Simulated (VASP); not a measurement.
Crystal: HgTe.

```
CELL_PARAMETERS angstrom
0.00000 3.04345 3.04345
3.04345 0.00000 3.04345
3.04345 3.04345 0.00000
ATOMIC_POSITIONS crystal
Hg 0.00000 0.00000 0.00000
Te 0.50000 0.50000 0.50000
```

Base run:

* Program: VASP 6.6.1
* Functional: PBE
* Dispersion: D3(BJ)
* Potentials or basis: VASP PAW PBE potentials, release 64 (Hg, Te)
* Cutoff: 500 eV
* k mesh: 6 × 6 × 6
* Occupations: fermi-dirac, width 0.02 eV
* Spin: no spin polarisation

Its results: band gap on the k mesh zero (bands 9 and 10 overlap by 2.56 eV); pressure -1.3 GPa.

After a change of settings the same cell gave: band gap on the k mesh zero (bands 9 and 10 overlap by 2.56 eV); pressure 1.3 GPa. Which change was it?
A. dispersion from D3(BJ) to none; k mesh from 6 × 6 × 6 to 3 × 3 × 3
B. dispersion from D3(BJ) to D4
C. dispersion from D3(BJ) to none

C.

Dispersion adds attraction, which lowers the pressure at fixed volume and, as a term added to the energy, leaves the levels alone.

Caveats: the structure was generated, so it needn't be the stable form of HgTe; spin-orbit coupling is left out, which moves the levels of the heavy elements.

Wall times with 2 atoms in the input: PBE+D4 single point, 6.8 s; PBE single point (7 runs), 4.9 to 49 s each; PBE+D3(BJ) single point, 10 s. They ran on one MPI rank of AMD EPYC 9R45 (Zen 5). Launch command: `mpirun -np 1 vasp_std > vasp.out`. The times give a sense of scale, and aren't a controlled comparison. The hosts were shared, so the times are rough.
